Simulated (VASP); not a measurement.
# Ga4AsP3 (P-43m) in VASP: settings compared

The runs below take Ga4AsP3 through single point, relaxation of cell and atoms, with PBE, r2SCAN.

Program: VASP 6.6.1. These are calculated values, not measurements. Logs are shortened: lines on timing, memory, paths and dates and some standing lists are left out, and cuts for length are marked.

## (1) The cell of the first run

It takes space group P-43m (No. 215, cubic). The conventional cell has a = 5.564 Å, b = 5.564 Å, c = 5.564 Å, α = 90.00°, β = 90.00°, γ = 90.00°. Within 3.2 Å of P (site symmetry -42m) lie 4 Ga at 2.40 Å. Within 3.2 Å of Ga (site symmetry 3m) lie 3 P at 2.40 Å and 1 As at 2.45 Å. As (site symmetry -43m) has 4 Ga at 2.45 Å within 3.2 Å.

## (2) Single point, PBE

File INCAR:

```
PREC = Accurate ; ENCUT = 520
EDIFF = 1E-6 ; ISMEAR = -1
SIGMA = 0.02 ; LREAL = F
LASPH = T ; NELM = 60
ALGO = Normal ; ISIF = 2
LWAVE = F ; LCHARG = F
GGA = PE ; NBANDS = 46
```

File KPOINTS:

```
Automatic mesh
0
Gamma
  4 4 4
```

File POSCAR:

```
Ga4AsP3
1.0
    5.5639371304      0.0000000000      0.0000000000
    0.0000000000      5.5639371304      0.0000000000
    0.0000000000      0.0000000000      5.5639371304
P Ga As
3 4 1
Direct
    0.5000000000      0.0000000000      0.0000000000
    0.0000000000      0.5000000000      0.0000000000
    0.0000000000      0.0000000000      0.5000000000
    0.2455788800      0.7544211200      0.7544211200
    0.7544211200      0.2455788800      0.7544211200
    0.7544211200      0.7544211200      0.2455788800
    0.2455788800      0.2455788800      0.2455788800
    0.5000000000      0.5000000000      0.5000000000
```

Potentials or basis: VASP PAW PBE potentials, release 64 (P, Ga_d, As).

Run with:

```console
cat potpaw_PBE.64/P/POTCAR potpaw_PBE.64/Ga_d/POTCAR potpaw_PBE.64/As/POTCAR > POTCAR
mpirun -np 1 vasp_std > vasp.out
```

OUTCAR:

```text
PREC = Accurate
   ENCUT = 520
   EDIFF = 1E-6
   ISMEAR = -1
   LREAL = F
   LASPH = T
   NELM = 60
   ISIF = 2
   GGA = PE

 ion  position               nearest neighbor table
   1  0.500  0.000  0.000-   4 2.40   5 2.40   6 2.40   7 2.40
   2  0.000  0.500  0.000-   4 2.40   5 2.40   6 2.40   7 2.40
   3  0.000  0.000  0.500-   4 2.40   5 2.40   6 2.40   7 2.40
   4  0.246  0.754  0.754-   1 2.40   2 2.40   3 2.40   8 2.45
   5  0.754  0.246  0.754-   1 2.40   2 2.40   3 2.40   8 2.45
   6  0.754  0.754  0.246-   1 2.40   2 2.40   3 2.40   8 2.45
   7  0.246  0.246  0.246-   1 2.40   2 2.40   3 2.40   8 2.45
   8  0.500  0.500  0.500-   4 2.45   5 2.45   6 2.45   7 2.45

  LATTYP: Found a simple cubic cell.
 ALAT       =     5.5639371304

  Lattice vectors:

 A1 = (   5.5639371304,   0.0000000000,   0.0000000000)
 A2 = (   0.0000000000,   5.5639371304,   0.0000000000)
 A3 = (   0.0000000000,   0.0000000000,   5.5639371304)

Analysis of symmetry for initial positions (statically):
=====================================================================
 Subroutine PRICEL returns:
 Original cell was already a primitive cell.

 Routine SETGRP: Setting up the symmetry group for a
 simple cubic supercell.

 Subroutine GETGRP returns: Found 24 space group operations
 (whereof 24 operations were pure point group operations)
 out of a pool of 48 trial point group operations.

The static configuration has the point symmetry T_d .

Analysis of symmetry for dynamics (positions and initial velocities):
=====================================================================
 Subroutine PRICEL returns:
 Original cell was already a primitive cell.

 Routine SETGRP: Setting up the symmetry group for a
 simple cubic supercell.

 Subroutine GETGRP returns: Found 24 space group operations
 (whereof 24 operations were pure point group operations)
 out of a pool of 48 trial point group operations.

The dynamic configuration has the point symmetry T_d .

 Subroutine INISYM returns: Found 24 space group operations
 (whereof 24 operations are pure point group operations),
 and found     1 'primitive' translations

----------------------------------------------------------------------------------------

                                     Primitive cell

  volume of cell :     172.2450

  direct lattice vectors                    reciprocal lattice vectors
     5.563937130  0.000000000  0.000000000     0.179728846  0.000000000  0.000000000
     0.000000000  5.563937130  0.000000000     0.000000000  0.179728846  0.000000000
     0.000000000  0.000000000  5.563937130     0.000000000  0.000000000  0.179728846

  length of vectors
     5.563937130  5.563937130  5.563937130     0.179728846  0.179728846  0.179728846

  position of ions in fractional coordinates (direct lattice)
     0.500000000  0.000000000  0.000000000
     0.000000000  0.500000000  0.000000000
     0.000000000  0.000000000  0.500000000
     0.245578880  0.754421120  0.754421120
     0.754421120  0.245578880  0.754421120
     0.754421120  0.754421120  0.245578880
     0.245578880  0.245578880  0.245578880
     0.500000000  0.500000000  0.500000000

  ion indices of the primitive-cell ions
   primitive index   ion index
                 1           1
                 2           2
                 3           3
                 4           4
                 5           5
                 6           6
                 7           7
                 8           8

----------------------------------------------------------------------------------------

 KPOINTS: Automatic mesh

Automatic generation of k-mesh.
 Grid dimensions read from file:
 generate k-points for:    4    4    4

 Generating k-lattice:

  Cartesian coordinates                     Fractional coordinates (reciprocal lattice)
     0.044932212  0.000000000  0.000000000     0.250000000  0.000000000  0.000000000
     0.000000000  0.044932212  0.000000000     0.000000000  0.250000000  0.000000000
     0.000000000  0.000000000  0.044932212     0.000000000  0.000000000  0.250000000

  Length of vectors
     0.044932212  0.044932212  0.044932212

  Shift w.r.t. Gamma in fractional coordinates (k-lattice)
     0.000000000  0.000000000  0.000000000

 Subroutine IBZKPT returns following result:
 ===========================================

 Found     10 irreducible k-points:

 Following reciprocal coordinates:
            Coordinates               Weight
  0.000000  0.000000  0.000000      1.000000
  0.250000  0.000000  0.000000      6.000000
  0.500000  0.000000  0.000000      3.000000
  0.250000  0.250000  0.000000     12.000000
  0.500000  0.250000  0.000000     12.000000
  0.500000  0.500000  0.000000      3.000000
  0.250000  0.250000  0.250000      8.000000
  0.500000  0.250000  0.250000     12.000000
  0.500000  0.500000  0.250000      6.000000
  0.500000  0.500000  0.500000      1.000000
   k-points           NKPTS =     10   k-points in BZ     NKDIM =     10   number of bands    NBANDS=     46
   number of dos      NEDOS =    301   number of ions     NIONS =      8
   total plane-waves  NPLWV =  74088
   dimension x,y,z NGX =    42 NGY =   42 NGZ =   42
   dimension x,y,z NGXF=    84 NGYF=   84 NGZF=   84
   ions per type =               3   4   1
   NGX,Y,Z   is equivalent  to a cutoff of  12.55, 12.55, 12.55 a.u.
   NGXF,Y,Z  is equivalent  to a cutoff of  25.10, 25.10, 25.10 a.u.
 SYSTEM =  unknown system
   PREC   = accura    normal or accurate (medium, high low for compatibility)
   ISTART =      0    job   : 0-new  1-cont  2-samecut
   ICHARG =      2    charge: 1-file 2-atom 10-const
   ISPIN  =      1    spin polarized calculation?
   LNONCOLLINEAR =      F non collinear calculations
   LSORBIT =      F    spin-orbit coupling
   LASPH  =      T    aspherical Exc in radial PAW
   ENCUT  =  520.0 eV  38.22 Ry    6.18 a.u.  10.35 10.35 10.35*2*pi/ulx,y,z
   NELM   =     60;   NELMIN=  2; NELMDL= -5     # of ELM steps
   EDIFF  = 0.1E-05   stopping-criterion for ELM
   LREAL  =      F    real-space projection
   EDIFFG = 0.1E-04   stopping-criterion for IOM
   NSW    =      0    number of steps for IOM
   IBRION =     -1    ionic relax: 0-MD 1-quasi-New 2-CG
   NFREE  =      0    steps in history (QN), initial steepest desc. (CG)
   ISIF   =      2    stress and relaxation
   ISYM   =      2    0-nonsym 1-usesym 2-fastsym
   POTIM  = 0.5000    time-step for ionic-motion
   TEBEG  =    0.0;   TEEND  =   0.0 temperature during run
   PSTRESS=    0.0 pullay stress
   NELECT =      72.0000    total number of electrons
   NUPDOWN=      -1.0000    fix difference up-down
   EMIN   =  10.00;   EMAX   =-10.00  energy-range for DOS
   EFERMI =   0.00;   METHOD = LEGACY
   ISMEAR =    -1;   SIGMA  =   0.02  broadening in eV -4-tet -1-fermi 0-gaus
   EFERMI_NEDOS =   21; number of points for ismear=-14 and -15
   IALGO  =     38    algorithm
   IMIX   =      4    mixing-type and parameters
     AMIX     =   0.40;   BMIX     =  1.00
     AMIX_MAG =   1.60;   BMIX_MAG =  1.00
  volume/ion in A,a.u.               =      21.53       145.30
  Fermi-wavevector in a.u.,A,eV,Ry     =   1.224062  2.313142 20.385990  1.498328
  Thomas-Fermi vector in A             =   2.359150
   LORBIT       =      0    0 simple, 1 ext, 2 COOP (PROOUT), +10 PAW based schemes
   GGA     = PE    functional components
   LHFCALC =     F    Hartree Fock is set to
   AEXX    =    0.0000 exact exchange contribution
   IVDW    =     0    specifies the selected vdW correction
   LEPSILON=     F    determine dielectric tensor
   LRPA    =     F    only Hartree local field effects (RPA)
 non-spin polarized calculation
  energy-cutoff  :      520.00
  volume of cell :      172.25
 maximum number of plane-waves:      4697
 NGX is ok and might be reduce to    42
   NGX = 21   NGY = 21   NGZ = 21

 number of electron      72.0000028 magnetization

 Free energy of the ion-electron system (eV)
  ---------------------------------------------------
  ext. energy  EPLUGINS =         0.00000000
  ---------------------------------------------------
  free energy    TOTEN  =       -35.58693040 eV

  energy without entropy =      -35.58693040  energy(sigma->0) =      -35.58693040

 E-fermi :   4.5592     XC(G=0):  -9.6180

 val. band max:        4.1431722556   @ k =   0.0000   0.0000   0.0000
 cond. band min:       5.3022771946   @ k =   0.0000   0.0000   0.0000
 fundamental gap:      1.1591049391
 Fermi energy:         4.5592214773

 k-point     1 :       0.0000    0.0000    0.0000
  band No.  band energies     occupation
      1     -10.5508      2.00000
      2     -10.5381      2.00000
      3     -10.5381      2.00000
      4     -10.4397      2.00000
      5     -10.4397      2.00000
      6     -10.4397      2.00000
[... 38 lines left out ...]
     45       7.9972      0.00000
     46       7.9972      0.00000

 k-point     2 :       0.2500    0.0000    0.0000
  band No.  band energies     occupation
      1     -10.5412      2.00000
      2     -10.5312      2.00000
      3     -10.5274      2.00000
      4     -10.4586      2.00000
      5     -10.4322      2.00000
      6     -10.4322      2.00000
[... 38 lines left out ...]
     45       8.9080      0.00000
     46       8.9080      0.00000

 k-point     3 :       0.5000    0.0000    0.0000
  band No.  band energies     occupation
      1     -10.5298      2.00000
      2     -10.5233      2.00000
      3     -10.4985      2.00000
      4     -10.4955      2.00000
      5     -10.4157      2.00000
      6     -10.4157      2.00000
[... 332 lines left out ...]
     45       9.1083      0.00000
     46       9.2557      0.00000

 k-point    10 :       0.5000    0.5000    0.5000
  band No.  band energies     occupation
      1     -10.5176      2.00000
      2     -10.5071      2.00000
      3     -10.5071      2.00000
      4     -10.5071      2.00000
      5     -10.4221      2.00000
      6     -10.4221      2.00000
[... 38 lines left out ...]
     45       8.8344      0.00000
     46       8.8350      0.00000

------------------------ aborting loop because EDIFF is reached ----------------------------------------

  FORCE on cell =-STRESS in cart. coord.  units (eV):
  Direction    XX          YY          ZZ          XY          YZ          ZX
  --------------------------------------------------------------------------------------
  -------------------------------------------------------------------------------------
  Total        0.0437219      0.0437219      0.0437219     -0.0000000     -0.0000000      0.0000000
  in kB        0.4066895      0.4066895      0.4066895     -0.0000000     -0.0000000      0.0000000
  external PRESSURE =       0.4066895 kB  Pullay stress =       0.0000000 kB

 VOLUME and BASIS-vectors are now :
 -----------------------------------------------------------------------------
  energy-cutoff  :      520.00
  volume of cell :      172.25
      direct lattice vectors                 reciprocal lattice vectors
     5.563937130  0.000000000  0.000000000     0.179728846  0.000000000  0.000000000
     0.000000000  5.563937130  0.000000000     0.000000000  0.179728846  0.000000000
     0.000000000  0.000000000  5.563937130     0.000000000  0.000000000  0.179728846

 POSITION                                       TOTAL-FORCE (eV/Angst)
 -----------------------------------------------------------------------------------
      2.78197      0.00000      0.00000         0.000000     -0.000000      0.000000
      0.00000      2.78197      0.00000        -0.000000      0.000000      0.000000
      0.00000      0.00000      2.78197        -0.000000     -0.000000      0.000000
      1.36639      4.19755      4.19755        -0.007679      0.007679      0.007679
      4.19755      1.36639      4.19755         0.007679     -0.007679      0.007679
      4.19755      4.19755      1.36639         0.007679      0.007679     -0.007679
      1.36639      1.36639      1.36639        -0.007679     -0.007679     -0.007679
      2.78197      2.78197      2.78197         0.000000      0.000000     -0.000000
 -----------------------------------------------------------------------------------
    total drift:                               -0.000000     -0.000000     -0.000000

  FREE ENERGIE OF THE ION-ELECTRON SYSTEM (eV)
  ---------------------------------------------------
  free  energy   TOTEN  =       -35.5869304017 eV

  energy  without entropy=      -35.5869304017  energy(sigma->0) =      -35.58693040
```

Wall time 55 s (1 thread of AMD EPYC 9R45 (Zen 5), shared host); peak memory 0.25 GiB.

What came out:

* Free energy: -35.5869 eV
* Pressure: 0.0 GPa
* Largest force: 0.013 eV/Å
* Band gap on the k mesh: 1.16 eV

Forces in eV/Å, atoms in the order of the input:
```
P    0.000  0.000  0.000
P    0.000  0.000  0.000
P    0.000  0.000  0.000
Ga  -0.008  0.008  0.008
Ga   0.008 -0.008  0.008
Ga   0.008  0.008 -0.008
Ga  -0.008 -0.008 -0.008
As   0.000  0.000  0.000
```

A k mesh can miss the band edges.

## (3) Single point, r2SCAN

This run uses another cell than the first one, of 20.84 Å³/atom.

File POSCAR:

```
Ga4AsP3
1.0
    5.5040447875      0.0000000000      0.0000000000
    0.0000000000      5.5040447875      0.0000000000
    0.0000000000      0.0000000000      5.5040447875
P Ga As
3 4 1
Direct
    0.5000000000      0.0000000000      0.0000000000
    0.0000000000      0.5000000000      0.0000000000
    0.0000000000      0.0000000000      0.5000000000
    0.2458135314      0.7541864686      0.7541864686
    0.7541864686      0.2458135314      0.7541864686
    0.7541864686      0.7541864686      0.2458135314
    0.2458135314      0.2458135314      0.2458135314
    0.5000000000      0.5000000000      0.5000000000
```

File INCAR.step1:

```
PREC     = Accurate       # precision mode
ENCUT    = 520            # plane-wave cutoff, eV
ISMEAR   = -1             # smearing method
SIGMA    = 0.02           # smearing width, eV
LREAL    = False          # projectors in reciprocal space
LASPH    = True           # aspherical terms in the spheres
NELM     = 100            # most SCF steps
NBANDS   = 46             # bands
GGA      = PE             # functional
ALGO     = Normal         # electronic algorithm
EDIFF    = 1E-4           # SCF threshold, eV
LWAVE    = True           # write WAVECAR
LCHARG   = False          # write CHGCAR
```

File INCAR.step2:

```
PREC     = Accurate       # precision mode
ENCUT    = 520            # plane-wave cutoff, eV
EDIFF    = 1E-6           # SCF threshold, eV
ISMEAR   = -1             # smearing method
SIGMA    = 0.02           # smearing width, eV
LREAL    = False          # projectors in reciprocal space
LASPH    = True           # aspherical terms in the spheres
NELM     = 100            # most SCF steps
ALGO     = Normal         # electronic algorithm
ISIF     = 2              # what is computed and relaxed
LWAVE    = False          # write WAVECAR
LCHARG   = False          # write CHGCAR
METAGGA  = R2SCAN         # meta-GGA
LMIXTAU  = True         
NBANDS   = 46             # bands
ISTART   = 1
```

KPOINTS is that of step 2.

Potentials or basis: VASP PAW PBE potentials, release 64 (P, Ga_d, As).

Run with:

```console
cat potpaw_PBE.64/P/POTCAR potpaw_PBE.64/Ga_d/POTCAR potpaw_PBE.64/As/POTCAR > POTCAR
cp INCAR.step1 INCAR
mpirun -np 1 vasp_std > vasp.out
cp INCAR.step2 INCAR
mpirun -np 1 vasp_std > vasp.out
```

Wall time 2.8 min (1 thread of AMD EPYC 9R45 (Zen 5), shared host); peak memory 0.29 GiB.

It converged, with:

| Property | Result |
| --- | --- |
| Free energy | -91.3877 eV |
| Pressure | 0.0 GPa |
| Largest force | 0.004 eV/Å |
| Band gap on the k mesh | 1.58 eV |

Forces in eV/Å, atoms in the order of the input:
```
P    0.000  0.000  0.000
P    0.000  0.000  0.000
P    0.000  0.000  0.000
Ga   0.002 -0.002 -0.002
Ga  -0.002  0.002 -0.002
Ga  -0.002 -0.002  0.002
Ga   0.002  0.002  0.002
As   0.000  0.000  0.000
```

Levels at points of the mesh, in eV from the valence-band top:
| k point | band 34 | band 35 | band 36 | band 37 | band 38 | band 39 |
| --- | --- | --- | --- | --- | --- | --- |
| (0.00, 0.00, 0.00) | 0.00 | 0.00 | 0.00 | 1.58 | 1.99 | 1.99 |
| (0.50, 0.00, 0.00) | -1.89 | -1.62 | -1.62 | 2.29 | 2.49 | 3.89 |
| (0.50, 0.50, 0.00) | -1.34 | -1.12 | -1.12 | 3.27 | 3.27 | 3.45 |
| (0.50, 0.50, 0.50) | -0.95 | -0.95 | -0.95 | 1.82 | 1.85 | 1.85 |

Caveat: the PAW data sets were made with another functional, which shifts forces and pressure a little. A k mesh can miss the band edges.

## (4) Single point, PBE

This run uses another cell than the first one, of 20.84 Å³/atom.

File INCAR:

```
PREC = Accurate ; ENCUT = 520
EDIFF = 1E-7 ; ISMEAR = -1
SIGMA = 0.02 ; LREAL = False
LASPH = True ; NELM = 100
ALGO = Normal ; ISIF = 2
LWAVE = False ; LCHARG = False
GGA = PE ; NBANDS = 46
```

File KPOINTS:

```
regular mesh
0
Gamma
  6 6 6
```

POSCAR is that of step 3.

Run with:

```console
cat potpaw_PBE.64/P/POTCAR potpaw_PBE.64/Ga_d/POTCAR potpaw_PBE.64/As/POTCAR > POTCAR
mpirun -np 1 vasp_std > vasp.out
```

Wall time 99 s (1 thread of AMD EPYC 9R45 (Zen 5), shared host); peak memory 0.3 GiB.

Results (log left out):

| Property | Result |
| --- | --- |
| Free energy | -35.5560 eV |
| Pressure | 2.6 GPa |
| Largest force | 0.065 eV/Å |
| Band gap on the k mesh | 1.30 eV |

Forces on the atoms (eV/Å):
```
P    0.000  0.000  0.000
P    0.000  0.000  0.000
P    0.000  0.000  0.000
Ga  -0.038  0.038  0.038
Ga   0.038 -0.038  0.038
Ga   0.038  0.038 -0.038
Ga  -0.038 -0.038 -0.038
As   0.000  0.000  0.000
```

Levels at points of the mesh, in eV from the valence-band top:
```csv
k point,band 32,band 33,band 34,band 35,band 36,band 37,band 38,band 39,band 40,band 41
"(0.00, 0.00, 0.00)",-2.64,-2.64,0.00,0.00,0.00,1.30,1.52,1.72,1.72,1.76
"(0.50, 0.00, 0.00)",-3.33,-1.82,-1.82,-1.56,-1.56,2.02,2.21,3.50,3.63,4.71
"(0.50, 0.50, 0.00)",-3.29,-1.42,-1.29,-1.08,-1.08,2.92,2.92,3.09,3.25,5.50
"(0.50, 0.50, 0.50)",-1.23,-1.23,-0.90,-0.90,-0.90,1.46,1.48,1.48,1.48,4.54
```

A k mesh can miss the band edges.

[end of part 1 of 2]
